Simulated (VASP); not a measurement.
# Mg8HO8 (a cell with a defect) in VASP: further runs

Runs on Mg8HO8 (a cell with a defect). Level: PBEsol. Tasks: single point.

All numbers are computed with VASP 6.6.1; they aren't measurements. Logs are shortened: lines on timing, memory, paths and dates and some standing lists are left out, and cuts for length are marked.

## (1) The cell of the first run

The cell holds a defect, 17 atoms: a = 6.234 Å, b = 6.234 Å, c = 6.234 Å, α = 60.00°, β = 60.00°, γ = 60.00°.

## (2) Single point, PBEsol

INCAR

```
ALGO = Normal
EDIFF = 1E-6
ENCUT = 520
GGA = PS
ISIF = 2
ISMEAR = 0
LASPH = True
LCHARG = False
LREAL = Auto
LWAVE = False
NBANDS = 46
NELECT = 64.0
NELM = 100
PREC = Accurate
SIGMA = 0.05
```

KPOINTS

```
k-points
0
Gamma
  2 2 2
```

POSCAR

```
Mg8HO8
1.0
    0.0000000000      4.4080000000      4.4080000000
    4.4080000000      0.0000000000      4.4080000000
    4.4080000000      4.4080000000      0.0000000000
Mg O H
8 8 1
Direct
    0.0003005348      0.0124270090      0.0006157243
    0.0003906844      0.0124473932      0.4863737070
   -0.0051483409      0.5142107519     -0.0046520000
    0.0229808291      0.5212586336      0.4777807426
    0.4858724417      0.0124989808      0.0007729559
    0.4991165281      0.0018086794      0.4994781516
    0.4775114437      0.5212216999      0.0231253256
    0.4777056038      0.5211333338      0.4781283894
    0.2470432131      0.2627451146      0.2474569419
    0.2470597679      0.2626847992      0.7426020188
    0.2433281121      0.7692520445      0.2436687152
    0.2528129244      0.7526178128      0.7471922353
    0.7421896090      0.2626334827      0.2475001380
    0.7512469642      0.2447580892      0.7518070622
    0.7466902785      0.7523730983      0.2535915422
    0.7466550605      0.7521476452      0.7471255089
    0.6875192455      0.4384736317      0.6872431412
```

Potentials or basis: VASP PAW PBE potentials, release 64 (Mg, O, H).

The run is started by

```
cat potpaw_PBE.64/Mg/POTCAR potpaw_PBE.64/O/POTCAR potpaw_PBE.64/H/POTCAR > POTCAR
mpirun -np 1 vasp_std > vasp.out
```

OUTCAR:

```text
EDIFF = 1E-6
   ENCUT = 520
   GGA = PS
   ISIF = 2
   ISMEAR = 0
   LASPH = True
   LREAL = Auto
   NELECT = 64.0
   NELM = 100
   PREC = Accurate

 ion  position               nearest neighbor table
   1  0.000  0.012  0.001-  11 2.14  10 2.19  13 2.19  14 2.20  12 2.26  15 2.26   4 3.02   7 3.02
                             5 3.03   2 3.03   3 3.10   6 3.12   6 3.12   3 3.14   2 3.21   5 3.21
   2  0.000  0.012  0.486-  11 2.14   9 2.19  13 2.19  14 2.20  12 2.26  16 2.27   4 3.02   8 3.02
                             5 3.03   1 3.03   3 3.09   6 3.12   6 3.12   3 3.14   1 3.21   5 3.21
   3  0.995  0.514  0.995-  12 2.19  15 2.19  16 2.19  13 2.22  10 2.22   9 2.22   5 3.09   2 3.09
                             1 3.10   8 3.12   7 3.12   4 3.12   8 3.12   4 3.12   7 3.12   1 3.14
   4  0.023  0.521  0.478-  17 2.00  11 2.07   9 2.16  10 2.16  16 2.21  15 2.22  14 2.42   7 2.83
                             8 2.84   1 3.02   2 3.02   6 3.11   3 3.12   3 3.12   6 3.14   2 3.22
   5  0.486  0.012  0.001-  11 2.14   9 2.19  10 2.19  14 2.20  15 2.26  16 2.27   7 3.02   8 3.02
                             2 3.03   1 3.03   3 3.09   6 3.12   6 3.12   3 3.14   1 3.21   2 3.21
   6  0.499  0.002  0.499-  16 2.18  15 2.18  12 2.18  13 2.22  10 2.22   9 2.22   4 3.11   7 3.11
                             8 3.11   2 3.12   1 3.12   5 3.12   5 3.12   1 3.12   2 3.12   8 3.14
   7  0.478  0.521  0.023-  17 2.01  11 2.07   9 2.16  13 2.16  16 2.21  12 2.22  14 2.41   4 2.83
                             8 2.84   1 3.02   5 3.02   6 3.11   3 3.12   3 3.12   6 3.14   5 3.22
   8  0.478  0.521  0.478-  17 2.01  11 2.07  10 2.16  13 2.16  15 2.21  12 2.22  14 2.41   4 2.84
                             7 2.84   2 3.02   5 3.02   6 3.11   3 3.12   3 3.12   6 3.14   5 3.22
   9  0.247  0.263  0.247-   4 2.16   7 2.16   5 2.19   2 2.19   6 2.22   3 2.22
  10  0.247  0.263  0.743-   4 2.16   8 2.16   5 2.19   1 2.19   6 2.22   3 2.22
  11  0.243  0.769  0.244-   4 2.07   7 2.07   8 2.07   5 2.14   2 2.14   1 2.14
  12  0.253  0.753  0.747-   6 2.18   3 2.19   8 2.22   7 2.22   1 2.26   2 2.26
  13  0.742  0.263  0.248-   7 2.16   8 2.16   2 2.19   1 2.19   6 2.22   3 2.22
  14  0.751  0.245  0.752-  17 0.99   5 2.20   2 2.20   1 2.20   8 2.41   7 2.41   4 2.42
  15  0.747  0.752  0.254-   6 2.18   3 2.19   8 2.21   4 2.22   5 2.26   1 2.26
  16  0.747  0.752  0.747-   6 2.18   3 2.19   7 2.21   4 2.21   5 2.27   2 2.27
  17  0.688  0.438  0.687-  14 0.99   4 2.00   7 2.01   8 2.01

  LATTYP: Found a face centered cubic cell.
 ALAT       =     8.8160000000

  Lattice vectors:

 A1 = (   0.0000000000,   4.4080000000,   4.4080000000)
 A2 = (   4.4080000000,   0.0000000000,   4.4080000000)
 A3 = (   4.4080000000,   4.4080000000,   0.0000000000)

Analysis of symmetry for initial positions (statically):
=====================================================================
 Subroutine PRICEL returns:
 Original cell was already a primitive cell.

 Routine SETGRP: Setting up the symmetry group for a
 face centered cubic supercell.

 Subroutine GETGRP returns: Found  1 space group operations
 (whereof  1 operations were pure point group operations)
 out of a pool of 48 trial point group operations.

The static configuration has the point symmetry C_1 .

Analysis of symmetry for dynamics (positions and initial velocities):
=====================================================================
 Subroutine PRICEL returns:
 Original cell was already a primitive cell.

 Routine SETGRP: Setting up the symmetry group for a
 face centered cubic supercell.

 Subroutine GETGRP returns: Found  1 space group operations
 (whereof  1 operations were pure point group operations)
 out of a pool of 48 trial point group operations.

The dynamic configuration has the point symmetry C_1 .

 Subroutine INISYM returns: Found  1 space group operations
 (whereof  1 operations are pure point group operations),
 and found     1 'primitive' translations

----------------------------------------------------------------------------------------

                                     Primitive cell

  volume of cell :     171.2990

  direct lattice vectors                    reciprocal lattice vectors
     0.000000000  4.408000000  4.408000000    -0.113430127  0.113430127  0.113430127
     4.408000000  0.000000000  4.408000000     0.113430127 -0.113430127  0.113430127
     4.408000000  4.408000000  0.000000000     0.113430127  0.113430127 -0.113430127

[... 43 lines left out ...]

 KPOINTS: k-points

Automatic generation of k-mesh.
 Grid dimensions read from file:
 generate k-points for:    2    2    2

 Generating k-lattice:

  Cartesian coordinates                     Fractional coordinates (reciprocal lattice)
    -0.056715064  0.056715064  0.056715064     0.500000000  0.000000000  0.000000000
     0.056715064 -0.056715064  0.056715064     0.000000000  0.500000000  0.000000000
     0.056715064  0.056715064 -0.056715064     0.000000000  0.000000000  0.500000000

  Length of vectors
     0.098233372  0.098233372  0.098233372

  Shift w.r.t. Gamma in fractional coordinates (k-lattice)
     0.000000000  0.000000000  0.000000000

 Subroutine IBZKPT returns following result:
 ===========================================

 Found      8 irreducible k-points:

 Following reciprocal coordinates:
            Coordinates               Weight
  0.000000  0.000000  0.000000      1.000000
  0.500000  0.000000  0.000000      1.000000
  0.000000  0.500000  0.000000      1.000000
  0.000000  0.000000  0.500000      1.000000
  0.500000  0.500000  0.500000      1.000000
  0.500000  0.500000  0.000000      1.000000
  0.000000  0.500000  0.500000      1.000000
  0.500000  0.000000  0.500000      1.000000
   k-points           NKPTS =      8   k-points in BZ     NKDIM =      8   number of bands    NBANDS=     46
   number of dos      NEDOS =    301   number of ions     NIONS =     17
   total plane-waves  NPLWV = 110592
   dimension x,y,z NGX =    48 NGY =   48 NGZ =   48
   dimension x,y,z NGXF=    96 NGYF=   96 NGZF=   96
   ions per type =               8   8   1
   NGX,Y,Z   is equivalent  to a cutoff of  12.80, 12.80, 12.80 a.u.
   NGXF,Y,Z  is equivalent  to a cutoff of  25.60, 25.60, 25.60 a.u.
 SYSTEM =  unknown system
   PREC   = accura    normal or accurate (medium, high low for compatibility)
   ISTART =      0    job   : 0-new  1-cont  2-samecut
   ICHARG =      2    charge: 1-file 2-atom 10-const
   ISPIN  =      1    spin polarized calculation?
   LNONCOLLINEAR =      F non collinear calculations
   LSORBIT =      F    spin-orbit coupling
   LASPH  =      T    aspherical Exc in radial PAW
   ENCUT  =  520.0 eV  38.22 Ry    6.18 a.u.  11.59 11.59 11.59*2*pi/ulx,y,z
   NELM   =    100;   NELMIN=  2; NELMDL= -5     # of ELM steps
   EDIFF  = 0.1E-05   stopping-criterion for ELM
   LREAL  =      T    real-space projection
   EDIFFG = 0.1E-04   stopping-criterion for IOM
   NSW    =      0    number of steps for IOM
   IBRION =     -1    ionic relax: 0-MD 1-quasi-New 2-CG
   NFREE  =      0    steps in history (QN), initial steepest desc. (CG)
   ISIF   =      2    stress and relaxation
   ISYM   =      2    0-nonsym 1-usesym 2-fastsym
   POTIM  = 0.5000    time-step for ionic-motion
   TEBEG  =    0.0;   TEEND  =   0.0 temperature during run
   PSTRESS=    0.0 pullay stress
   NELECT =      64.0000    total number of electrons
   NUPDOWN=      -1.0000    fix difference up-down
   EMIN   =  10.00;   EMAX   =-10.00  energy-range for DOS
   EFERMI =   0.00;   METHOD = LEGACY
   ISMEAR =     0;   SIGMA  =   0.05  broadening in eV -4-tet -1-fermi 0-gaus
   EFERMI_NEDOS =   21; number of points for ismear=-14 and -15
   IALGO  =     38    algorithm
   IMIX   =      4    mixing-type and parameters
     AMIX     =   0.40;   BMIX     =  1.00
     AMIX_MAG =   1.60;   BMIX_MAG =  1.00
  volume/ion in A,a.u.               =      10.08        68.00
  Fermi-wavevector in a.u.,A,eV,Ry     =   1.179098  2.228172 18.915800  1.390272
  Thomas-Fermi vector in A             =   2.315415
   LORBIT       =      0    0 simple, 1 ext, 2 COOP (PROOUT), +10 PAW based schemes
   GGA     = PS    functional components
   LHFCALC =     F    Hartree Fock is set to
   AEXX    =    0.0000 exact exchange contribution
   IVDW    =     0    specifies the selected vdW correction
   LEPSILON=     F    determine dielectric tensor
   LRPA    =     F    only Hartree local field effects (RPA)
 non-spin polarized calculation
 Gauss-broadening in eV      SIGMA  =   0.05
  energy-cutoff  :      520.00
  volume of cell :      171.30
 maximum number of plane-waves:      4645
 NGX is ok and might be reduce to    48

 number of electron      63.9999999 magnetization

 Free energy of the ion-electron system (eV)
  ---------------------------------------------------
  ext. energy  EPLUGINS =         0.00000000
  ---------------------------------------------------
  free energy    TOTEN  =      -105.27836258 eV

  energy without entropy =     -105.27836258  energy(sigma->0) =     -105.27836258

 E-fermi :   2.5123     XC(G=0): -10.6378

 val. band max:        2.2535674796   @ k =   0.0000   0.0000   0.0000
 cond. band min:       5.3503944534   @ k =   0.0000   0.0000   0.0000
 fundamental gap:      3.0968269738
 Fermi energy:         2.5122881856

 k-point     1 :       0.0000    0.0000    0.0000
  band No.  band energies     occupation
      1     -17.0352      2.00000
      2     -14.3176      2.00000
      3     -13.5363      2.00000
      4     -13.1230      2.00000
      5     -13.1216      2.00000
      6     -13.1200      2.00000
[... 365 lines left out ...]
     43      12.6464      0.00000
     44      12.7671      0.00000
 [bands above 44 left out]

------------------------ aborting loop because EDIFF is reached ----------------------------------------

  FORCE on cell =-STRESS in cart. coord.  units (eV):
  Direction    XX          YY          ZZ          XY          YZ          ZX
  --------------------------------------------------------------------------------------
  -------------------------------------------------------------------------------------
  Total      -20.8527799    -20.8792524    -20.8284682      1.6544696      1.6746631     -1.6949675
  in kB     -195.0382484   -195.2858488   -194.8108588     15.4744290     15.6633003    -15.8532101
  external PRESSURE =    -195.0449853 kB  Pullay stress =       0.0000000 kB

 VOLUME and BASIS-vectors are now :
 -----------------------------------------------------------------------------
  energy-cutoff  :      520.00
  volume of cell :      171.30
      direct lattice vectors                 reciprocal lattice vectors
     0.000000000  4.408000000  4.408000000    -0.113430127  0.113430127  0.113430127
     4.408000000  0.000000000  4.408000000     0.113430127 -0.113430127  0.113430127
     4.408000000  4.408000000  0.000000000     0.113430127  0.113430127 -0.113430127

 POSITION                                       TOTAL-FORCE (eV/Angst)
 -----------------------------------------------------------------------------------
      0.05749      0.00404      0.05610         0.005671     -0.011593      0.004576
      2.19880      2.14566      0.05659         0.011894     -0.005539      0.004012
      6.65413      8.77280      6.65195        -0.017310      0.016673     -0.017275
      4.40377      2.20736      2.39901        -0.001311      0.001721      0.015155
      0.05850      2.14513      2.19682         0.004020     -0.004532      0.010632
      2.20967      4.40181      2.20808         0.001548     -0.001985      0.000909
[... 9 lines left out ...]
      6.60880      6.58458      6.60672         0.005833     -0.009610      0.007807
      4.96216      6.05995      4.96338         0.070479     -0.072011      0.067710
 -----------------------------------------------------------------------------------
    total drift:                               -0.000535      0.000253      0.002188

  FREE ENERGIE OF THE ION-ELECTRON SYSTEM (eV)
  ---------------------------------------------------
  free  energy   TOTEN  =      -105.2783625802 eV

  energy  without entropy=     -105.2783625802  energy(sigma->0) =     -105.27836258
```

It took 2.5 min on 1 thread of AMD EPYC 7R43 (Zen 3), shared host; peak memory 0.3 GiB.

Results:

| Property | Result |
| --- | --- |
| Free energy | -105.2784 eV |
| Largest force | 0.179 eV/Å |

Forces on the atoms (eV/Å):
```
Mg   0.006 -0.012  0.005
Mg   0.012 -0.006  0.004
Mg  -0.017  0.017 -0.017
Mg  -0.001  0.002  0.015
Mg   0.004 -0.005  0.011
Mg   0.002 -0.002  0.001
Mg   0.016  0.003 -0.002
Mg  -0.003 -0.017 -0.003
O   -0.001 -0.001  0.001
O    0.002  0.002  0.001
O   -0.004  0.004 -0.005
O    0.005 -0.004  0.010
O   -0.001  0.002  0.003
O   -0.103  0.103 -0.104
O    0.009 -0.005  0.006
O    0.006 -0.010  0.008
H    0.070 -0.072  0.068
```

Levels at points of the mesh, in eV from the Fermi level:
```
           k point  band 28  band 29  band 30  band 31  band 32  band 33  band 34  band 35  band 36  band 37
(0.00, 0.00, 0.00)    -0.54    -0.54    -0.32    -0.26    -0.26     2.84     5.46     6.60     6.75     6.75
(0.50, 0.00, 0.00)    -0.91    -0.53    -0.49    -0.48    -0.46     4.76     5.55     7.22     8.08     8.18
(0.00, 0.50, 0.00)    -0.91    -0.54    -0.54    -0.44    -0.44     5.12     5.59     7.06     8.21     8.21
(0.00, 0.00, 0.50)    -0.91    -0.53    -0.49    -0.48    -0.46     4.76     5.55     7.22     8.08     8.18
(0.50, 0.50, 0.50)    -0.91    -0.53    -0.49    -0.48    -0.46     4.76     5.55     7.22     8.08     8.18
(0.50, 0.50, 0.00)    -1.03    -0.73    -0.69    -0.61    -0.54     5.57     6.35     7.16     7.79     7.86
(0.00, 0.50, 0.50)    -1.03    -0.72    -0.69    -0.61    -0.54     5.57     6.35     7.16     7.79     7.86
(0.50, 0.00, 0.50)    -1.03    -0.72    -0.69    -0.61    -0.54     5.57     6.35     7.16     7.79     7.86
```

Caveat: the k points lie up to 0.62 Å⁻¹ apart; the cell carries a net charge on a neutralising background, which shifts energy and pressure; the cell is charged against a uniform background, so pressure and absolute levels hang on convention; the PAW data sets were made with another functional, which shifts forces and pressure a little.

## (3) Single point, PBEsol

INCAR

```
ALGO = Normal
EDIFF = 1E-6
ENCUT = 520
GGA = PS
ISIF = 2
ISMEAR = 0
LASPH = T
LCHARG = F
LREAL = Auto
LWAVE = F
NBANDS = 46
NELECT = 64.0
NELM = 60
PREC = Accurate
SIGMA = 0.05
```

KPOINTS is that of step 2.

POSCAR

```
Mg8HO8
1.0
    0.0000000000      4.4080000000      4.4080000000
    4.4080000000      0.0000000000      4.4080000000
    4.4080000000      4.4080000000      0.0000000000
Mg O H
8 8 1
Direct
    0.0224345657     -0.0225788268     -0.0223896099
    0.0224990514     -0.0226193496      0.5226320403
    0.0136657279      0.4866793193     -0.0001373023
    0.0008031894      0.4973435662      0.5009479659
    0.5046012852     -0.0140002922      0.0047053179
    0.4773564544     -0.0226341677      0.5226555076
    0.4996912899      0.4866807979     -0.0001263619
    0.4997187852      0.4866845836      0.5137653196
    0.2528551774      0.2363341034      0.2578519030
    0.2528463534      0.2363653972      0.7529941472
    0.2464567140      0.7469345163      0.2533161133
    0.2566470550      0.7297564381      0.7568344762
    0.7472492547      0.2581172256      0.2473080915
    0.7576899670      0.2363724891      0.7529906046
    0.7531967745      0.7469613599      0.2533208064
    0.7532045183      0.7470400490      0.7464501944
    0.8115853266      1.0646028909      0.3120426363
```

Potentials or basis: VASP PAW PBE potentials, release 64 (Mg, O, H).

The run is started by

```
cat potpaw_PBE.64/Mg/POTCAR potpaw_PBE.64/O/POTCAR potpaw_PBE.64/H/POTCAR > POTCAR
mpirun -np 1 vasp_std > vasp.out
```

Wall time 2.6 min (1 thread of AMD EPYC 7R43 (Zen 3), shared host); peak memory 0.3 GiB.

It converged, with:

```yaml
Free_energy: -105.2791 eV
Largest_force: 0.153 eV/Å
```

Forces on the atoms (eV/Å):
```
Mg  -0.023 -0.002  0.002
Mg   0.002  0.022  0.002
Mg   0.000  0.000  0.006
Mg  -0.002  0.002 -0.002
Mg   0.001  0.000  0.000
Mg   0.002 -0.002 -0.022
Mg   0.000 -0.006  0.000
Mg   0.006  0.000  0.000
O    0.000  0.001  0.000
O   -0.001  0.001  0.000
O    0.005 -0.005 -0.002
O    0.001 -0.001  0.000
O    0.089 -0.089  0.088
O   -0.001  0.001 -0.001
O    0.005  0.002  0.005
O   -0.001 -0.004  0.004
H   -0.082  0.082 -0.081
```

Levels at points of the mesh, in eV from the Fermi level:
```csv
k point,band 29,band 30,band 31,band 32,band 33,band 34,band 35,band 36
"(0.00, 0.00, 0.00)",-0.52,-0.30,-0.24,-0.24,2.84,5.46,6.61,6.77
"(0.50, 0.00, 0.00)",-0.51,-0.48,-0.46,-0.44,4.75,5.56,7.22,8.09
"(0.00, 0.50, 0.00)",-0.53,-0.53,-0.43,-0.43,5.11,5.61,7.05,8.22
"(0.00, 0.00, 0.50)",-0.51,-0.48,-0.46,-0.44,4.76,5.56,7.22,8.09
"(0.50, 0.50, 0.50)",-0.51,-0.48,-0.46,-0.44,4.75,5.56,7.22,8.09
"(0.50, 0.50, 0.00)",-0.71,-0.68,-0.60,-0.52,5.55,6.37,7.17,7.82
"(0.00, 0.50, 0.50)",-0.71,-0.68,-0.60,-0.52,5.55,6.37,7.17,7.82
"(0.50, 0.00, 0.50)",-0.71,-0.68,-0.60,-0.52,5.55,6.37,7.17,7.82
```

Caveat: the k points lie up to 0.62 Å⁻¹ apart; the cell carries a net charge on a neutralising background, which shifts energy and pressure; the cell is charged against a uniform background, so pressure and absolute levels hang on convention; the PAW data sets were made with another functional, which shifts forces and pressure a little.
